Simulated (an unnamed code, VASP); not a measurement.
# Two plane-wave programs on Si3N4

```
CELL_PARAMETERS angstrom
-3.34996 3.34996 3.34996
3.34996 -3.34996 3.34996
3.34996 3.34996 -3.34996
ATOMIC_POSITIONS crystal
Si 0.25000 0.12500 0.87500
Si 0.87500 0.25000 0.12500
Si 0.75000 0.37500 0.62500
Si 0.62500 0.75000 0.37500
Si 0.12500 0.87500 0.25000
Si 0.37500 0.62500 0.75000
N 0.56657 0.56657 0.56657
N 0.43343 0.50000 0.00000
N 0.50000 0.00000 0.93343
N 0.00000 0.43343 0.50000
N 0.93343 0.50000 0.00000
N 0.06657 0.06657 0.06657
N 0.00000 0.93343 0.50000
N 0.50000 0.00000 0.43343
```

Alike in both runs: task relaxation of the atoms; functional PBE; k mesh 6 × 6 × 6; occupations gaussian, width 0.02 eV; no spin polarisation.

```csv
,VASP,unnamed code
version,VASP 6.6.1,unnamed code
potentials or method,"VASP PAW PBE potentials, release 64 (Si, N)","scalar-relativistic, plane waves, PAW"
plane-wave cutoff (eV),520,420
valence electrons in the cell,64,64
```

|  | VASP | unnamed code | unnamed code less VASP |
| --- | --- | --- | --- |
| gap on the k mesh at the Fermi level, each at its own relaxed structure (eV) | 3.42 | 3.41 | -0.014 |

The unnamed code's warnings: stress scf threshold loose.

Run times:

- unnamed code: 12 s of wall time on 4 threads of an Intel Xeon at 2.7 GHz, started by `dft run input.yaml --threads 4 --pin off --max-ram 10240MiB --backend cpu --events-out ev --progress --plain --runs-dir out`.

Each run was timed once on a shared host, so it is rough. The unnamed code's time covers its whole relaxation, of 3 steps. The unnamed code was a development build.
